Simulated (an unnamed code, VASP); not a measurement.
# SrB3Pd2 in VASP and in the unnamed code

INCAR

```
PREC = Accurate ; ENCUT = 600
EDIFF = 1E-7 ; ISMEAR = 0
SIGMA = 0.2 ; LREAL = False
LASPH = True ; NELM = 80
ALGO = Fast ; ISIF = 3
LWAVE = False ; LCHARG = False
GGA = PE ; IBRION = 2
NSW = 36 ; EDIFFG = -0.08
```

KPOINTS

```
Automatic mesh
0
Gamma
  4 4 4
```

The input POSCAR:

```
SrB3Pd2
1.0
    2.6046160600     -4.2410743500      0.0000000000
    2.6046160600      4.2410743500      0.0000000000
    0.0000000000      0.0000000000      3.9097878800
Sr B Pd
1 3 2
Direct
    0.5000000000      0.5000000000      0.0000000000
    0.1558577600      0.8441422400      0.0000000000
    0.8441422400      0.1558577600      0.0000000000
    0.0000000000      0.0000000000      0.5000000000
    0.0000000000      0.5000000000      0.5000000000
    0.5000000000      0.0000000000      0.5000000000
```

Input for the unnamed code:

```yaml
crystal:
  lattice:
    - [2.60461606, -4.24107435, 0.0]
    - [2.60461606, 4.24107435, 0.0]
    - [0.0, 0.0, 3.90978788]
  atoms:
    - { symbol: Sr, position: [0.5, 0.5, 0.0] }
    - { symbol: B, position: [0.15585776, 0.84414224, 0.0] }
    - { symbol: B, position: [0.84414224, 0.15585776, 0.0] }
    - { symbol: B, position: [0.0, 0.0, 0.5] }
    - { symbol: Pd, position: [0.0, 0.5, 0.5] }
    - { symbol: Pd, position: [0.5, 0.0, 0.5] }
basis:
  ecutwfc: 420
kpoints:
  mp_grid: { grid: [4, 4, 4] }
hamiltonian:
  xc: pbe
scf:
  occupations: { method: gaussian, width: 0.2 }
  lower_state_search: "off"
output:
  forces: true
  stress: true
  eigenvalues: true
relax:
  adjacent_minimum: "off"
  f_tol: 0.08
  max_steps: 16
  cell: { stress_tol: 0.8 }
```

Change from the starting cell: species swapped into the LaNi3Rh2 type (Cmmm, No. 65).

Alike in both runs: task relaxation of cell and atoms; functional PBE; k mesh 4 × 4 × 4; occupations gaussian, width 0.2 eV; no spin polarisation.

|  | VASP | unnamed code |
| --- | --- | --- |
| version | VASP 6.6.1 | unnamed code |
| potentials or method | VASP PAW PBE potentials, release 64 (Sr_sv, B, Pd) | scalar-relativistic, plane waves, PAW |
| plane-wave cutoff (eV) | 600 | 420 |
| valence electrons in the cell | 39 | 55 |

|  | VASP | unnamed code | unnamed code less VASP |
| --- | --- | --- | --- |
| gap on the k mesh at the Fermi level, each at its own relaxed structure (eV) | none | none | - |
| relaxed volume (Å³/atom) | 12.63 | 12.57 | -0.056 |
| relaxed length of the cell vector where the two differ most in proportion (Å) | 5.144 | 5.132 | -0.0119 |

A gap of «none» marks a metal or a gap that the smearing closes. VASP's potentials hold 39 valence electrons a cell and the unnamed code's 55, so a difference there can come from the potentials and not from the codes.

The k mesh is coarse, so the values compare programs but aren't converged.

Cost of the runs:

- unnamed code: 27 s of wall time on 1 thread of an Arm Neoverse V2, started by `dft run input.yaml --threads 1 --pin off --max-ram 2560MiB --backend cpu --events-out ev --progress --plain --runs-dir out`.

Each run was timed once on a host shared with other jobs, which can slow it. The unnamed code's time covers its whole relaxation, of 8 steps. The unnamed code was a development build. These times show the scale of the cost.
